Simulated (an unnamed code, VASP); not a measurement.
# Ti3H: VASP beside the unnamed code

Contents of INCAR:

```
ALGO = Normal
DIPOL = 0.5 0.5 0.330
EDIFF = 1E-6
ENCUT = 520
GGA = PE
IDIPOL = 3
ISIF = 2
ISMEAR = 0
LASPH = T
LCHARG = F
LDIPOL = T
LREAL = F
LWAVE = F
NBANDS = 26
NELM = 80
PREC = Accurate
SIGMA = 0.1
```

The input KPOINTS:

```
k-points
0
Gamma
  10 10 1
```

POSCAR

```
Ti3H
1.0
    2.8193504947      0.0000000000      0.0000000000
   -0.9397834982      2.6581091378      0.0000000000
    0.0000000000      0.0000000000     21.3259744853
Ti H
3 1
Direct
    0.5000000000      0.5000000000      0.1875646997
    0.0000000000      0.0000000000      0.2892724347
    0.5000000000      0.5000000000      0.3904147260
    0.6666666667      0.6666666667      0.4518421651
```

Input for the unnamed code:

```yaml
crystal:
  lattice:
    - [2.8193504947, 0.0, 0.0]
    - [-0.9397834982, 2.6581091378, 0.0]
    - [0.0, 0.0, 21.3259744853]
  atoms:
    - { symbol: Ti, position: [0.5, 0.5, 0.1875646997] }
    - { symbol: Ti, position: [0.0, 0.0, 0.2892724347] }
    - { symbol: Ti, position: [0.5, 0.5, 0.390414726] }
    - { symbol: H, position: [0.6666666667, 0.6666666667, 0.4518421651] }
basis:
  ecutwfc: 420
kpoints:
  mp_grid: { grid: [10, 10, 1] }
hamiltonian:
  xc: pbe
scf:
  occupations: { method: gaussian, width: 0.1 }
output:
  forces: true
  eigenvalues: true
  write_density: true
  write_potential: true
  elf: true
  volumetric_format: npy
efield:
  axis: 3
  dipole_correction: true
  ramp_width: 0.04
```

Alike in both runs: task single point; functional PBE; k mesh 10 × 10 × 1; occupations gaussian, width 0.1 eV; no spin polarisation.

|  | VASP | unnamed code |
| --- | --- | --- |
| version | VASP 6.6.1 | unnamed code |
| potentials or method | VASP PAW PBE potentials, release 64 (Ti_sv, H) | scalar-relativistic, plane waves, PAW |
| plane-wave cutoff (eV) | 520 | 420 |
| valence electrons in the cell | 37 | 37 |

```tsv
	VASP	unnamed code	unnamed code less VASP
gap on the k mesh at the Fermi level (eV)	none	none	-
rms of the force components (eV/Å)	2.404	2.404	+0.0003
```

Atom by atom the forces differ by 0.008 eV/Å (rms over components). A gap of «none» marks a metal or a gap that the smearing closes. The functional is the same, so the differences come from potentials, cutoffs and numerics. The unnamed code's warnings: xc potential rough in thin density.

How long it took:

- unnamed code: 9.1 s of wall time on 1 thread of an Intel Xeon Platinum 8488C (Sapphire Rapids), started by `dft run input.yaml --threads 1 --pin off --max-ram 3072MiB --backend cpu --events-out ev --progress --plain --runs-dir out`.

Each time is that of a single run on a shared host, so it is rough. A run may also have computed things that aren't shown. The unnamed code was a development build.
